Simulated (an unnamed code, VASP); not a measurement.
NbB2P3 in VASP and in the unnamed code

```
Nb B P
1.0
     5.25992    0.00000    0.00000
    -2.62996    4.55523    0.00000
     0.00000    0.00000    2.95240
Nb B P
1 2 3
Direct
  0.00000 0.00000 0.00000
  0.33333 0.66667 0.00000
  0.66667 0.33333 0.00000
  0.50000 0.00000 0.50000
  0.50000 0.50000 0.50000
  0.00000 0.50000 0.50000
```

Change from the starting cell: species swapped into the PrB2Ru3 type (P6/mmm, No. 191).

Alike in both runs: functional PBE; k mesh 6 × 6 × 6; occupations gaussian, width 0.1 eV; no spin polarisation.

The unnamed code relaxed the structure, and its values are those at the end. VASP's run is a single point on that final structure, the one shown.

```csv
,VASP,unnamed code
version,VASP 6.6.1,unnamed code
potentials or method,"VASP PAW PBE potentials, release 64 (Nb_sv, B, P)","scalar-relativistic, plane waves, PAW"
plane-wave cutoff (eV),520,420
valence electrons in the cell,34,34
```

VASP gave:

```
gap on the k mesh at the Fermi level (eV) : none
pressure (GPa)                            : -0.4
```

**Question.** Estimate the unnamed code's values.

**Answer.** gap on the k mesh at the Fermi level (eV): none; pressure (GPa): -0.1.

A gap of «none» marks a metal or a gap that the smearing closes. The functional is the same, so the differences come from potentials, cutoffs and numerics.

Run times:

- unnamed code: 20 s of wall time on 1 thread of an Intel Xeon Platinum 8375C (Ice Lake), started by `dft run input.yaml --threads 1 --pin off --max-ram 2048MiB --backend cpu --events-out ev --progress --plain --runs-dir out`.

Each time is that of a single run on a shared host, so it is rough. The unnamed code's time covers its whole relaxation, of 7 steps. The unnamed code was a development build. These times show the scale of the cost.
